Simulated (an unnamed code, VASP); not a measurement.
Bi2Te3: VASP beside the unnamed code

File INCAR:

```
SYSTEM = Bi2Te3
PREC     = Accurate       ! precision mode
ENCUT    = 500            ! plane-wave cutoff, eV
EDIFF    = 1E-6           ! SCF threshold, eV
ISMEAR   = 0              ! smearing method
SIGMA    = 0.03           ! smearing width, eV
LREAL    = .False.        ! projectors in reciprocal space
LASPH    = .True.         ! aspherical terms in the spheres
NELM     = 120            ! most SCF steps
ALGO     = Normal         ! electronic algorithm
ISIF     = 2              ! what is computed and relaxed
LWAVE    = .False.        ! write WAVECAR
LCHARG   = .False.        ! write CHGCAR
GGA      = PS             ! functional
NBANDS   = 85             ! bands
GGA_COMPAT= .False.
```

File KPOINTS:

```
Automatic mesh
0
Gamma
  9 9 2
  0 0 0
```

POSCAR

```
Bi2Te3
1.0
   -4.3808388124      0.0000000000      0.0000000000
   -2.1904194062     -3.7939177014      0.0000000000
    0.0000000000      0.0000000000     36.3232969145
Bi Te
6 9
Direct
    0.6666666667      0.6666666667      0.4729306901
    1.0000000000      0.0000000000      0.1946584380
    0.3333333333      0.3333333333      0.7512029423
    0.6666666667      0.6666666667      0.6401861457
    1.0000000000      0.0000000000      0.3619138936
    0.3333333333      0.3333333333      0.0836416414
    0.6666666667      0.6666666667      0.1391500397
    0.0000000000      1.0000000000      0.6956945440
    0.3333333333      0.3333333333      0.4174222918
    0.6666666667      0.6666666667      0.3144668611
    1.0000000000      0.0000000000      0.0361946090
    0.3333333333      0.3333333333      0.5927391133
    0.6666666667      0.6666666667      0.7986499747
    1.0000000000      0.0000000000      0.5203777226
    0.3333333333      0.3333333333      0.2421054704
```

Input for the unnamed code:

```yaml
crystal:
  lattice:
    - [-4.3808388124, 0.0, 0.0]
    - [-2.1904194062, -3.7939177014, 0.0]
    - [0.0, 0.0, 36.3232969145]
  atoms:
    - { symbol: Bi, position: [0.6666666667, 0.6666666667, 0.4729306901] }
    - { symbol: Bi, position: [1.0, 0.0, 0.194658438] }
    - { symbol: Bi, position: [0.3333333333, 0.3333333333, 0.7512029423] }
    - { symbol: Bi, position: [0.6666666667, 0.6666666667, 0.6401861457] }
    - { symbol: Bi, position: [1.0, 0.0, 0.3619138936] }
    - { symbol: Bi, position: [0.3333333333, 0.3333333333, 0.0836416414] }
    - { symbol: Te, position: [0.6666666667, 0.6666666667, 0.1391500397] }
    - { symbol: Te, position: [0.0, 1.0, 0.695694544] }
    - { symbol: Te, position: [0.3333333333, 0.3333333333, 0.4174222918] }
    - { symbol: Te, position: [0.6666666667, 0.6666666667, 0.3144668611] }
    - { symbol: Te, position: [1.0, 0.0, 0.036194609] }
    - { symbol: Te, position: [0.3333333333, 0.3333333333, 0.5927391133] }
    - { symbol: Te, position: [0.6666666667, 0.6666666667, 0.7986499747] }
    - { symbol: Te, position: [1.0, 0.0, 0.5203777226] }
    - { symbol: Te, position: [0.3333333333, 0.3333333333, 0.2421054704] }
basis:
  ecutwfc: 420
kpoints:
  mp_grid: { grid: [9, 9, 2] }
hamiltonian:
  xc: pbesol
scf:
  occupations: { method: gaussian, width: 0.03 }
output:
  forces: true
  stress: true
  eigenvalues: true
```

Alike in both runs: task single point; functional PBEsol; k mesh 9 × 9 × 2; occupations gaussian, width 0.03 eV; no spin polarisation.

|  | VASP | unnamed code |
| --- | --- | --- |
| version | VASP 6.6.1 | unnamed code |
| potentials or method | VASP PAW PBE potentials, release 64 (Bi_d, Te) | scalar-relativistic, plane waves, PAW |
| plane-wave cutoff (eV) | 500 | 420 |
| valence electrons in the cell | 144 | 234 |

The unnamed code gave:

- gap on the k mesh at the Fermi level (eV): 0.41
- least direct gap on the mesh (eV): 0.41
- rms of the force components (eV/Å): 0.044

Problem. Which values does VASP return?

Solution. gap on the k mesh at the Fermi level (eV): 0.39; least direct gap on the mesh (eV): 0.39; rms of the force components (eV/Å): 0.041.

VASP's potentials were made for PBE, not for PBEsol. Atom by atom the forces differ by 0.007 eV/Å (rms over components). The functional is the same, so the differences come from potentials, cutoffs and numerics. VASP's potentials hold 144 valence electrons a cell and the unnamed code's 234, so a difference there can come from the potentials and not from the codes.

Spin-orbit coupling is off throughout.

Run times:

|  | VASP | unnamed code |
| --- | --- | --- |
| wall time | not given | 70 s |
| run on | 1 core | 2 threads |
| processor | virtual AMD Turin | Arm Neoverse V2 |
| launch command | `mpirun -np 1 vasp_std > vasp.out` | `dft run input.yaml --threads 2 --pin off --max-ram 5120MiB --backend cpu --events-out ev --progress --plain --runs-dir out` |

Each time is that of a single run on a shared host, so it is rough. A time includes anything else that the run computed. The unnamed code was a development build.
